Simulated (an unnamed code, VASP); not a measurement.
# One calculation of Hf2N, two programs

```
Hf N
1.0
     5.61981    0.00000    0.00000
     0.00000    5.25216    0.00000
     0.00000    0.00000    3.20058
Hf N
4 2
Cartesian
  1.8152 1.4065 0.0000
  3.8046 3.8456 0.0000
  4.6251 1.2195 1.6003
  0.9947 4.0326 1.6003
  0.0000 0.0000 0.0000
  2.8099 2.6261 1.6003
```

Change from the starting cell: mode 4 frozen in at +0.205 Å, normal strain along x +0.0700.

Alike in both runs: task single point; functional LDA; k mesh 8 × 8 × 12; occupations gaussian, width 0.15 eV; no spin polarisation.

```csv
,VASP,unnamed code
version,VASP 6.6.1,unnamed code
potentials or method,"VASP PAW LDA potentials, release 64 (Hf_pv, N), cutoff 520 eV","scalar-relativistic, plane waves, PAW"
valence electrons in the cell,50,114
```

The unnamed code gave:

- gap on the k mesh at the Fermi level (eV): none
- pressure (GPa): -13.2
- traceless stress, the component that is largest in VASP (GPa): 4.45
- rms of the force components (eV/Å): 0.121

Task: Estimate VASP's values.

Result: gap on the k mesh at the Fermi level (eV): none; pressure (GPa): -13.6; traceless stress, the component that is largest in VASP (GPa): 4.40; rms of the force components (eV/Å): 0.126.

LDA's correlation is that of Perdew and Zunger in VASP and of Perdew and Wang (1992) in the unnamed code. Atom by atom the forces differ by 0.007 eV/Å (rms over components). A gap of «none» marks a metal or a gap that the smearing closes. VASP's potentials hold 50 valence electrons a cell and the unnamed code's 114, so a difference there can come from the potentials and not from the codes.

Spin-orbit coupling is off throughout.

Cost of the runs:

- unnamed code: 68 s of wall time on 4 threads of an Arm Neoverse N1, started by `dft run input.yaml --threads 4 --pin off --max-ram 8192MiB --backend cpu --events-out ev --progress --plain --runs-dir out`.

Each run was timed once on a shared host, so it is rough. A run may also have computed things that aren't shown. The unnamed code was a development build.
